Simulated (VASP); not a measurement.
# BN (Fmm2) in VASP: a series of runs

BN is run at these levels: PBE+D3(BJ); tasks: relaxation of the atoms.

All numbers are computed with VASP 6.6.1; they aren't measurements. Logs are shortened: lines on timing, memory, paths and dates and some standing lists are left out, and cuts for length are marked.

## (1) The cell of the first run

It takes space group Fmm2 (No. 42, orthorhombic). The conventional cell has a = 2.386 Å, b = 7.332 Å, c = 4.120 Å, α = 90.00°, β = 90.00°, γ = 90.00°. Within 1.8 Å of B (site symmetry mm2) lie 3 N at 1.37 to 1.38 Å. N (site symmetry mm2) has 3 B at 1.37 to 1.38 Å within 1.8 Å.

## (2) Relaxation of the atoms, PBE+D3(BJ)

INCAR reads:

```
  PREC = Accurate
  ENCUT = 520
  EDIFF = 1E-7
  ISMEAR = 0
  SIGMA = 0.05
  LREAL = False
  LASPH = True
  NELM = 120
  ALGO = Normal
  ISIF = 2
  LWAVE = False
  LCHARG = False
  GGA = PE
  IVDW = 12
  IBRION = 2
  NSW = 50
  EDIFFG = -0.01
  GGA_COMPAT = False
  NELMIN = 4
```

KPOINTS reads:

```
Automatic mesh
0
Gamma
  12 12 12
```

POSCAR reads:

```
BN
1.0
    0.0000000000      3.6660037363      2.0599698839
    1.1930278153      0.0000000000      2.0599698839
    1.1930278153      3.6660037363      0.0000000000
B N
1 1
Direct
    0.0001022582      0.0001022582      0.9998977418
    0.6665977318      0.6665977318      0.3334022682
```

Potentials or basis: VASP PAW PBE potentials, release 64 (B, N).

Launch:

```console
$ cat potpaw_PBE.64/B/POTCAR potpaw_PBE.64/N/POTCAR > POTCAR
$ mpirun -np 1 vasp_std > vasp.out
```

OUTCAR:

```text
PREC = Accurate
   ENCUT = 520
   EDIFF = 1E-7
   ISMEAR = 0
   LREAL = False
   LASPH = True
   NELM = 120
   ISIF = 2
   GGA = PE
   IVDW = 12
   IBRION = 2
   NSW = 50
   EDIFFG = -0.01
   NELMIN = 4
 IVDW          = 12

 ion  position               nearest neighbor table
   1  0.000  0.000  1.000-   2 1.37   2 1.38   2 1.38
   2  0.667  0.667  0.333-   1 1.37   1 1.38   1 1.38

  LATTYP: Found a face centered orthorhombic cell.
 ALAT       =     2.3860556306
 B/A-ratio  =     1.7266738105
 C/A-ratio  =     3.0728568850

  Lattice vectors:

 A1 = (  -0.0000000000,   3.6660037363,   2.0599698839)
 A2 = (  -1.1930278153,   3.6660037363,   0.0000000000)
 A3 = (  -1.1930278153,   0.0000000000,   2.0599698839)

Analysis of symmetry for initial positions (statically):
=====================================================================
 Subroutine PRICEL returns:
 Original cell was already a primitive cell.

 Routine SETGRP: Setting up the symmetry group for a
 face centered orthorhombic supercell.

 Subroutine GETGRP returns: Found  4 space group operations
 (whereof  4 operations were pure point group operations)
 out of a pool of  8 trial point group operations.

The static configuration has the point symmetry C_2v.

Analysis of symmetry for dynamics (positions and initial velocities):
=====================================================================
 Subroutine PRICEL returns:
 Original cell was already a primitive cell.

 Routine SETGRP: Setting up the symmetry group for a
 face centered orthorhombic supercell.

 Subroutine GETGRP returns: Found  4 space group operations
 (whereof  4 operations were pure point group operations)
 out of a pool of  8 trial point group operations.

The dynamic configuration has the point symmetry C_2v.

 Subroutine INISYM returns: Found  4 space group operations
 (whereof  4 operations are pure point group operations),
 and found     1 'primitive' translations

----------------------------------------------------------------------------------------

                                     Primitive cell

  volume of cell :      18.0192

  direct lattice vectors                    reciprocal lattice vectors
     0.000000000  3.666003736  2.059969884    -0.419101712  0.136388295  0.242721995
     1.193027815  0.000000000  2.059969884     0.419101712 -0.136388295  0.242721995
     1.193027815  3.666003736  0.000000000     0.419101712  0.136388295 -0.242721995

  length of vectors
     4.205122985  2.380502319  3.855243023     0.503152044  0.503152044  0.503152044

  position of ions in fractional coordinates (direct lattice)
     0.000102258  0.000102258  0.999897742
     0.666597732  0.666597732  0.333402268

  ion indices of the primitive-cell ions
   primitive index   ion index
                 1           1
                 2           2

----------------------------------------------------------------------------------------

 KPOINTS: Automatic mesh

Automatic generation of k-mesh.
 Grid dimensions read from file:
 generate k-points for:   12   12   12

 Generating k-lattice:

  Cartesian coordinates                     Fractional coordinates (reciprocal lattice)
    -0.034925143  0.011365691  0.020226833     0.083333333  0.000000000  0.000000000
     0.034925143 -0.011365691  0.020226833     0.000000000  0.083333333  0.000000000
     0.034925143  0.011365691 -0.020226833     0.000000000  0.000000000  0.083333333

  Length of vectors
     0.041929337  0.041929337  0.041929337

  Shift w.r.t. Gamma in fractional coordinates (k-lattice)
     0.000000000  0.000000000  0.000000000

 Subroutine IBZKPT returns following result:
 ===========================================

 Found    280 irreducible k-points:

 Following reciprocal coordinates:
            Coordinates               Weight
  0.000000  0.000000  0.000000      1.000000
  0.083333 -0.000000 -0.000000      8.000000
  0.166667  0.000000  0.000000      8.000000
  0.250000  0.000000  0.000000      8.000000
  0.333333 -0.000000  0.000000      8.000000
  0.416667 -0.000000 -0.000000      8.000000
[... 16 lines left out ...]
  0.500000  0.166667  0.000000      8.000000
 -0.416667  0.166667  0.000000      8.000000
 [... further k-points ...]
   k-points           NKPTS =    280   k-points in BZ     NKDIM =    280   number of bands    NBANDS=      8
   number of dos      NEDOS =    301   number of ions     NIONS =      2
   total plane-waves  NPLWV =  17280
   dimension x,y,z NGX =    32 NGY =   18 NGZ =   30
   dimension x,y,z NGXF=    64 NGYF=   36 NGZF=   60
   ions per type =               1   1
   NGX,Y,Z   is equivalent  to a cutoff of  12.65, 12.57, 12.94 a.u.
   NGXF,Y,Z  is equivalent  to a cutoff of  25.30, 25.14, 25.87 a.u.
 SYSTEM =  unknown system
   PREC   = accura    normal or accurate (medium, high low for compatibility)
   ISTART =      0    job   : 0-new  1-cont  2-samecut
   ICHARG =      2    charge: 1-file 2-atom 10-const
   ISPIN  =      1    spin polarized calculation?
   LNONCOLLINEAR =      F non collinear calculations
   LSORBIT =      F    spin-orbit coupling
   LASPH  =      T    aspherical Exc in radial PAW
   ENCUT  =  520.0 eV  38.22 Ry    6.18 a.u.   7.82  4.43  7.17*2*pi/ulx,y,z
   NELM   =    120;   NELMIN=  4; NELMDL= -5     # of ELM steps
   EDIFF  = 0.1E-06   stopping-criterion for ELM
   LREAL  =      F    real-space projection
   EDIFFG = -.1E-01   stopping-criterion for IOM
   NSW    =     50    number of steps for IOM
   IBRION =      2    ionic relax: 0-MD 1-quasi-New 2-CG
   NFREE  =      1    steps in history (QN), initial steepest desc. (CG)
   ISIF   =      2    stress and relaxation
   ISYM   =      2    0-nonsym 1-usesym 2-fastsym
   POTIM  = 0.5000    time-step for ionic-motion
   TEBEG  =    0.0;   TEEND  =   0.0 temperature during run
   PSTRESS=    0.0 pullay stress
   NELECT =       8.0000    total number of electrons
   NUPDOWN=      -1.0000    fix difference up-down
   EMIN   =  10.00;   EMAX   =-10.00  energy-range for DOS
   EFERMI =   0.00;   METHOD = LEGACY
   ISMEAR =     0;   SIGMA  =   0.05  broadening in eV -4-tet -1-fermi 0-gaus
   EFERMI_NEDOS =   21; number of points for ismear=-14 and -15
   IALGO  =     38    algorithm
   IMIX   =      4    mixing-type and parameters
     AMIX     =   0.40;   BMIX     =  1.00
     AMIX_MAG =   1.60;   BMIX_MAG =  1.00
  volume/ion in A,a.u.               =       9.01        60.80
  Fermi-wavevector in a.u.,A,eV,Ry     =   1.248897  2.360074 21.221611  1.559744
  Thomas-Fermi vector in A             =   2.382963
   LORBIT       =      0    0 simple, 1 ext, 2 COOP (PROOUT), +10 PAW based schemes
   GGA     = PE    functional components
   LHFCALC =     F    Hartree Fock is set to
   AEXX    =    0.0000 exact exchange contribution
   IVDW    =    12    specifies the selected vdW correction
   LEPSILON=     F    determine dielectric tensor
   LRPA    =     F    only Hartree local field effects (RPA)
 conjugate gradient relaxation of ions
 non-spin polarized calculation
 Gauss-broadening in eV      SIGMA  =   0.05
  energy-cutoff  :      520.00
  volume of cell :       18.02
 maximum number of plane-waves:       504
   NGX = 15   NGY =  9   NGZ = 15

--------------------------------------- Ionic step        1  -------------------------------------------

 number of electron       7.9999999 magnetization

 Free energy of the ion-electron system (eV)
  ---------------------------------------------------
  ext. energy  EPLUGINS =         0.00000000
  ---------------------------------------------------
  free energy    TOTEN  =       -17.22430148 eV

  energy without entropy =      -17.22430148  energy(sigma->0) =      -17.22430148

------------------------ aborting loop because EDIFF is reached ----------------------------------------

 Edisp (eV)   -0.27355

 E8    (eV) :    -0.0791

  FORCE on cell =-STRESS in cart. coord.  units (eV):
  Direction    XX          YY          ZZ          XY          YZ          ZX
  --------------------------------------------------------------------------------------
  -------------------------------------------------------------------------------------
  Total       6.98523    -0.24431     7.23580     0.00000     0.00000     0.00000
  in kB     621.09362   -21.72259   643.37260     0.00000     0.00000     0.00000
  external pressure =      414.25 kB  Pullay stress =        0.00 kB
[... 61 lines left out ...]
  energy  without entropy=      -17.4975179647  energy(sigma->0) =      -17.49751796

--------------------------------------- Ionic step        3  -------------------------------------------

 number of electron       7.9999999 magnetization

 Free energy of the ion-electron system (eV)
  ---------------------------------------------------
  ext. energy  EPLUGINS =         0.00000000
  ---------------------------------------------------
  free energy    TOTEN  =       -17.22431637 eV

  energy without entropy =      -17.22431637  energy(sigma->0) =      -17.22431637

 E-fermi :   2.5199     XC(G=0):  -9.6969

 val. band max:        2.2213011734   @ k =   0.5000  -0.3333   0.1667
 cond. band min:       6.5487830712   @ k =   0.0000   0.5000   0.5000
 fundamental gap:      4.3274818978
 Fermi energy:         2.5198732047

 k-point     1 :       0.0000    0.0000    0.0000
  band No.  band energies     occupation
      1     -16.4968      2.00000
      2      -3.2973      2.00000
      3       0.9984      2.00000
      4       1.0459      2.00000
      5       6.7640      0.00000
      6      15.0481      0.00000
      7      15.0547      0.00000
      8      16.7883      0.00000
[... 243 lines left out ...]
 k-point    24 :      -0.4167    0.1667    0.0000
  band No.  band energies     occupation
      1     -12.5978      2.00000
      2      -7.0701      2.00000
      3      -3.5884      2.00000
      4       1.5022      2.00000
      5       7.3119      0.00000
      6      14.9784      0.00000
      7      16.6908      0.00000
      8      17.7087      0.00000

 [... further k-points ...]

------------------------ aborting loop because EDIFF is reached ----------------------------------------

 Edisp (eV)   -0.27355

 E8    (eV) :    -0.0791

  FORCE on cell =-STRESS in cart. coord.  units (eV):
  Direction    XX          YY          ZZ          XY          YZ          ZX
  --------------------------------------------------------------------------------------
  -------------------------------------------------------------------------------------
  Total       7.00298    -0.24453     7.21778     0.00000     0.00000     0.00000
  in kB     622.67173   -21.74220   641.77038     0.00000     0.00000     0.00000
  external pressure =      414.23 kB  Pullay stress =        0.00 kB
[... 17 lines left out ...]
  FREE ENERGIE OF THE ION-ELECTRON SYSTEM (eV)
  ---------------------------------------------------
  free  energy   TOTEN  =       -17.4978692130 eV

  energy  without entropy=      -17.4978692130  energy(sigma->0) =      -17.49786921

 reached required accuracy - stopping structural energy minimisation
```

Run time: 2 min. Hardware: 1 thread of Oxide Virtual Turin-like, shared host; peak memory 0.15 GiB.

Results:

* Free energy: -17.4979 eV
* Energy gained by relaxing: 0.0 meV/atom
* Ionic steps: 3
* Pressure after relaxing: 41.4 GPa
* Band gap on the k mesh: 4.33 eV (least direct gap 4.95 eV)
* Dispersion energy per atom: -0.137 eV

Stress tensor (GPa, compression positive):
```
62.27  0.00  0.00
 0.00 -2.17  0.00
 0.00  0.00 64.18
```

Final structure:
```
CELL_PARAMETERS angstrom
0.00000 3.66600 2.05997
1.19303 0.00000 2.05997
1.19303 3.66600 0.00000
ATOMIC_POSITIONS crystal
B 0.00019 0.00019 0.99981
N 0.66651 0.66651 0.33349
```

Caveat: the cell differs from its parent crystal (strain +e along x and -e along y -0.0733, strain +e along z and -e/2 along x and y -0.0500). A k mesh can miss the band edges.

## (3) Relaxation of the atoms, PBE+D3(BJ)

INCAR reads:

```
SYSTEM = BN
PREC = Accurate
ENCUT = 520
EDIFF = 1E-7
ISMEAR = 0
SIGMA = 0.05
LREAL = .False.
LASPH = .True.
NELM = 120
ALGO = Normal
ISIF = 2
LWAVE = .False.
LCHARG = .False.
GGA = PE
IVDW = 12
IBRION = 2
NSW = 50
EDIFFG = -0.01
GGA_COMPAT = .False.
NELMIN = 4
```

KPOINTS reads:

```
regular mesh
0
Gamma
  12 12 12
  0 0 0
```

POSCAR reads:

```
BN
1.0
    0.0000000000      3.1766691758      2.0599698839
    1.3768019855      0.0000000000      2.0599698839
    1.3768019855      3.1766691758      0.0000000000
B N
1 1
Direct
    0.0001022582      0.0001022582      0.9998977418
    0.6665977318      0.6665977318      0.3334022682
```

Potentials or basis: VASP PAW PBE potentials, release 64 (B, N).

Launch:

```console
$ cat potpaw_PBE.64/B/POTCAR potpaw_PBE.64/N/POTCAR > POTCAR
$ mpirun -np 1 vasp_std > vasp.out
```

Wall time 4.1 min (1 thread of Oxide Virtual Turin-like, shared host); peak memory 0.14 GiB.

Results (log left out):

```yaml
Free_energy: -17.4306 eV
Energy_gained_by_relaxing: 17.4 meV/atom
Ionic_steps: 15
Pressure_after_relaxing: -12.4 GPa
Largest_force_after_relaxing: 0.006 eV/Å
Band_gap_on_the_k_mesh: 3.52 eV (least direct gap 4.35 eV)
Dispersion_energy_per_atom: -0.143 eV
```

Forces on the atoms (eV/Å):
```
B    0.000  0.000  0.006
N    0.000  0.000 -0.006
```

Stress tensor (GPa, compression positive):
```
-63.22   0.00   0.00
  0.00   0.73   0.00
  0.00   0.00  25.25
```

Step by step:
```tsv
step	energy change (eV)	largest force (eV/Å)	pressure (GPa)
1	0.0000	1.7865	-9.29
2	0.2611	4.0307	-15.38
3	-0.0347	0.0148	-12.44
4	-0.0347	0.0184	-12.40
5	-0.0347	0.0176	-12.40
6	-0.0347	0.0158	-12.40
7	-0.0347	0.0157	-12.40
8	-0.0347	0.0157	-12.40
9	-0.0347	0.0156	-12.40
10	-0.0347	0.0155	-12.40
11	-0.0347	0.0152	-12.40
12	-0.0347	0.0146	-12.40
13	-0.0347	0.0134	-12.40
14	-0.0347	0.0110	-12.41
15	-0.0347	0.0062	-12.41
```

Final structure:
```
B N
1.0
     0.00000    3.17667    2.05997
     1.37680    0.00000    2.05997
     1.37680    3.17667    0.00000
B N
1 1
Direct
  0.00494 0.00494 0.99506
  0.66176 0.66176 0.33824
```

Levels at points of the mesh, in eV from the valence-band top:
| k point | band 2 | band 3 | band 4 | band 5 | band 6 | band 7 |
| --- | --- | --- | --- | --- | --- | --- |
| (0.00, 0.00, 0.00) | -4.04 | -2.33 | -1.45 | 4.72 | 9.88 | 10.30 |
| (0.50, 0.00, 0.00) | -9.37 | -3.65 | -1.72 | 3.73 | 10.13 | 12.67 |
| (0.50, 0.50, 0.00) | -8.90 | -5.87 | 0.00 | 5.70 | 5.94 | 12.75 |
| (0.50, 0.00, 0.50) | -6.68 | -2.41 | -1.45 | 8.52 | 9.60 | 9.75 |
| (0.00, 0.50, 0.50) | -8.53 | -6.00 | -1.40 | 3.52 | 5.77 | 13.55 |

Caveat: the cell differs from its parent crystal (strain +e along x and -e along y +0.0733, strain +e along z and -e/2 along x and y -0.0500).
